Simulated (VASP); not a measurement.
ZnS, 2 atoms in the cell. It takes space group F-43m (No. 216, cubic). Conventional cell: a = 5.497 Å, b = 5.497 Å, c = 5.497 Å, α = 90.00°, β = 90.00°, γ = 90.00°. Zn (site symmetry -43m) has 4 S at 2.38 Å within 3.1 Å. Within 3.1 Å of S (site symmetry -43m) lie 4 Zn at 2.38 Å. 

```yaml
Program: VASP 6.6.1
Task: single point
Functional: PBE
Potentials_or_basis: VASP PAW PBE potentials, release 64 (Zn, S)
Cutoff: 500 eV
k_mesh: 10 × 10 × 10
Occupations: gaussian, width 0.02 eV
Spin: no spin polarisation
Dipole_correction: no
Further_INCAR_settings: ALGO = Normal; EDIFF = 1e-06; NBANDS = 16
```

Potentials or basis: VASP PAW PBE potentials, release 64 (Zn, S).

The run is started by

```bash
$ cat potpaw_PBE.64/Zn/POTCAR potpaw_PBE.64/S/POTCAR > POTCAR
$ mpirun -np 1 vasp_std > vasp.out
```

Hardware: 1 thread of Intel Xeon 8481C (shared host).

Question: How long does it take, and how much memory?

Answer: Wall time 22 s on 1 thread of Intel Xeon 8481C, with other jobs on the host, peak memory 0.17 GiB. Counts: scf iterations 13, k points 47.
